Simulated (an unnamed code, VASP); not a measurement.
# Two plane-wave programs on TiSi4Ir

```xyz
6
Lattice="3.6114 0.0000 0.0000 0.0000 3.6114 0.0000 0.0000 0.0000 7.2675" Properties=species:S:1:pos:R:3 pbc="T T T"
Ti    0.0000    0.0000    0.0000
Si    1.8057    0.0000    5.3631
Si    0.0000    1.8057    1.9044
Si    1.8057    0.0000    1.9044
Si    0.0000    1.8057    5.3631
Ir    1.8057    1.8057    3.6337
```

Change from the starting cell: species swapped into the NaYF4 type (P4/mmm, No. 123).

Alike in both runs: functional PBE; k mesh 4 × 4 × 4; occupations gaussian, width 0.1 eV; no spin polarisation.

The unnamed code relaxed the structure, and its values are those at the end. VASP's run is a single point on that final structure, the one shown.

```csv
,VASP,unnamed code
version,VASP 6.6.1,unnamed code
potentials or method,"VASP PAW PBE potentials, release 64 (Ti_sv, Si, Ir)","scalar-relativistic, plane waves, PAW"
plane-wave cutoff (eV),500,420
valence electrons in the cell,37,45
```

The unnamed code gave:

```
gap on the k mesh at the Fermi level (eV) : none
pressure (GPa)                            : 0.0
rms of the force components (eV/Å)        : 0.001
```

**Question.** Which values does VASP return?

**Answer.** gap on the k mesh at the Fermi level (eV): none; pressure (GPa): 0.0; rms of the force components (eV/Å): 0.004.

A gap of «none» marks a metal or a gap that the smearing closes. VASP's potentials hold 37 valence electrons a cell and the unnamed code's 45, so a difference there can come from the potentials and not from the codes.

The k mesh is coarse, so the values compare programs but aren't converged. Spin-orbit coupling is off throughout.

Time and hardware:

|  | unnamed code | VASP |
| --- | --- | --- |
| wall time | 25 s | not given |
| run on | 1 thread | 1 core |
| processor | Intel Xeon 6975P-C (Granite Rapids) | AMD EPYC 9R45 (Zen 5) |
| launch command | `dft run input.yaml --threads 1 --pin off --max-ram 2560MiB --backend cpu --events-out ev --progress --plain --runs-dir out` | `mpirun -np 1 vasp_std > vasp.out` |

Each run was timed once on a host shared with other jobs, which can slow it. The unnamed code's time covers its whole relaxation, of 14 steps. The unnamed code was a development build. These times show the scale of the cost.
